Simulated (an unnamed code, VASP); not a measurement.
## Two plane-wave programs on Ga2O3

The input INCAR:

```
SYSTEM = Ga2O3
  ALGO = Normal
  EDIFF = 1E-6
  ENCUT = 600
  GGA = PE
  GGA_COMPAT = .False.
  ISIF = 2
  ISMEAR = 0
  KPAR = 4
  LASPH = .True.
  LCHARG = .True.
  LREAL = .False.
  LVHAR = .True.
  LWAVE = .False.
  NBANDS = 55
  NELM = 120
  PREC = Accurate
  SIGMA = 0.05
```

The input KPOINTS:

```
k-points
0
Gamma
  10 10 6
  0 0 0
```

POSCAR

```
Ga2O3
1.0
    5.9160590369     -1.4646686970      0.0117797520
    5.9160590369      1.4646686970      0.0117797520
   -1.3325872907      0.0000000000      5.8503865487
Ga O
4 6
Direct
    0.0899134338      0.0899134338      0.7947233214
    0.9100865662      0.9100865662      0.2052766786
    0.6585007298      0.6585007298      0.3141978958
    0.3414992702      0.3414992702      0.6858021042
    0.1634883771      0.1634883771      0.1092060624
    0.8365116229      0.8365116229      0.8907939376
    0.1737013129      0.1737013129      0.5643594349
    0.8262986871      0.8262986871      0.4356405651
    0.4960195696      0.4960195696      0.2566813611
    0.5039804304      0.5039804304      0.7433186389
```

Input for the unnamed code:

```yaml
crystal:
  lattice:
    - [5.9160590369, -1.464668697, 0.011779752]
    - [5.9160590369, 1.464668697, 0.011779752]
    - [-1.3325872907, 0.0, 5.8503865487]
  atoms:
    - { symbol: Ga, position: [0.0899134338, 0.0899134338, 0.7947233214] }
    - { symbol: Ga, position: [0.9100865662, 0.9100865662, 0.2052766786] }
    - { symbol: Ga, position: [0.6585007298, 0.6585007298, 0.3141978958] }
    - { symbol: Ga, position: [0.3414992702, 0.3414992702, 0.6858021042] }
    - { symbol: O, position: [0.1634883771, 0.1634883771, 0.1092060624] }
    - { symbol: O, position: [0.8365116229, 0.8365116229, 0.8907939376] }
    - { symbol: O, position: [0.1737013129, 0.1737013129, 0.5643594349] }
    - { symbol: O, position: [0.8262986871, 0.8262986871, 0.4356405651] }
    - { symbol: O, position: [0.4960195696, 0.4960195696, 0.2566813611] }
    - { symbol: O, position: [0.5039804304, 0.5039804304, 0.7433186389] }
basis:
  ecutwfc: 420
kpoints:
  mp_grid: { grid: [10, 10, 6] }
hamiltonian:
  xc: pbe
scf:
  occupations: { method: gaussian, width: 0.05 }
output:
  forces: true
  stress: true
  eigenvalues: true
```

Change from the starting cell: strain -0.050 along x and y, +0.025 along z, atoms carried along.

Alike in both runs: task single point; functional PBE; k mesh 10 × 10 × 6; occupations gaussian, width 0.05 eV; no spin polarisation.

```csv
,VASP,unnamed code
version,VASP 6.6.1,unnamed code
potentials or method,"VASP PAW PBE potentials, release 64 (Ga_d, O)","scalar-relativistic, plane waves, PAW"
plane-wave cutoff (eV),600,420
valence electrons in the cell,88,88
```

VASP gave:

```
gap on the k mesh at the Fermi level (eV)                     : 2.54
least direct gap on the mesh (eV)                             : 2.69
pressure (GPa)                                                : 18.2
traceless stress, the component that is largest in VASP (GPa) : -17.92
rms of the force components (eV/Å)                            : 0.613
```

Q: Which values does the unnamed code return?

A: gap on the k mesh at the Fermi level (eV): 2.56; least direct gap on the mesh (eV): 2.70; pressure (GPa): 17.9; traceless stress, the component that is largest in VASP (GPa): -18.01; rms of the force components (eV/Å): 0.618.

Atom by atom the forces differ by 0.015 eV/Å (rms over components). With one functional, cell and mesh, what is left measures potentials, basis and numerics.

Run times:

|  | unnamed code | VASP |
| --- | --- | --- |
| wall time | 16 s | not given |
| run on | 2 threads | 4 cores (one MPI rank each) |
| processor | Intel Xeon Platinum 8488C (Sapphire Rapids) | Intel Xeon 6975P-C (Granite Rapids) |
| launch command | `dft run input.yaml --threads 2 --pin off --max-ram 5120MiB --backend cpu --events-out ev --progress --plain --runs-dir out` | `mpirun -np 4 vasp_std > vasp.out` |

Each run was timed once on a shared host, so it is rough. A run may also have computed things that aren't shown. The unnamed code was a development build. These times show the scale of the cost.
